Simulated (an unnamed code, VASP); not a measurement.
Two plane-wave programs on MgSe

INCAR

```
PREC = Accurate ; ENCUT = 600
EDIFF = 1E-6 ; ISMEAR = 0
SIGMA = 0.1 ; LREAL = False
LASPH = True ; NELM = 120
ALGO = Normal ; ISIF = 2
LWAVE = False ; LCHARG = False
GGA = PE ; NBANDS = 11
GGA_COMPAT = False
```

The input KPOINTS:

```
regular mesh
0
Gamma
  6 6 6
```

File POSCAR:

```
MgSe
1.0
    0.0000000000      2.9941274533      2.9941274533
    2.9941274533      0.0000000000      2.9941274533
    2.9941274533      2.9941274533      0.0000000000
Mg Se
1 1
Direct
    0.0000000000      0.0000000000      0.0000000000
    0.7500000000      0.7500000000      0.7500000000
```

Input for the unnamed code:

```yaml
crystal:
  lattice:
    - [0.0, 2.9941274553, 2.9941274553]
    - [2.9941274553, 0.0, 2.9941274553]
    - [2.9941274553, 2.9941274553, 0.0]
  atoms:
    - { symbol: Mg, position: [0.0, 0.0, 0.0] }
    - { symbol: Se, position: [0.75, 0.75, 0.75] }
basis:
  ecutwfc: 420
kpoints:
  mp_grid: { grid: [6, 6, 6] }
hamiltonian:
  xc: pbe
scf:
  occupations: { method: gaussian, width: 0.1 }
  lower_state_search: "off"
output:
  forces: true
  stress: true
  eigenvalues: true
```

Alike in both runs: task single point; functional PBE; k mesh 6 × 6 × 6; occupations gaussian, width 0.1 eV; no spin polarisation.

```csv
,VASP,unnamed code
version,VASP 6.6.1,unnamed code
potentials or method,"VASP PAW PBE potentials, release 64 (Mg, Se), cutoff 600 eV","scalar-relativistic, plane waves, PAW"
valence electrons in the cell,8,26
```

```csv
,VASP,unnamed code,unnamed code less VASP
gap on the k mesh at the Fermi level (eV),2.55,2.56,+0.008
least direct gap on the mesh (eV),2.55,2.56,+0.008
pressure (GPa),0.1,0.2,+0.05
```

VASP's potentials hold 8 valence electrons a cell and the unnamed code's 26, so a difference there can come from the potentials and not from the codes.

Time and hardware:

|  | unnamed code | VASP |
| --- | --- | --- |
| wall time | 0.67 s | not given |
| run on | 1 thread | 1 core |
| processor | AMD EPYC 9R45 (Zen 5) | Intel Xeon Platinum 8559C (Emerald Rapids) |
| launch command | `dft run input.yaml --threads 1 --pin off --max-ram 2560MiB --backend cpu --events-out ev --progress --plain --runs-dir out` | `mpirun -np 1 vasp_std > vasp.out` |

Each run was timed once on a shared host, so it is rough. A run may also have computed things that aren't shown. The unnamed code was a development build. These times show the scale of the cost.
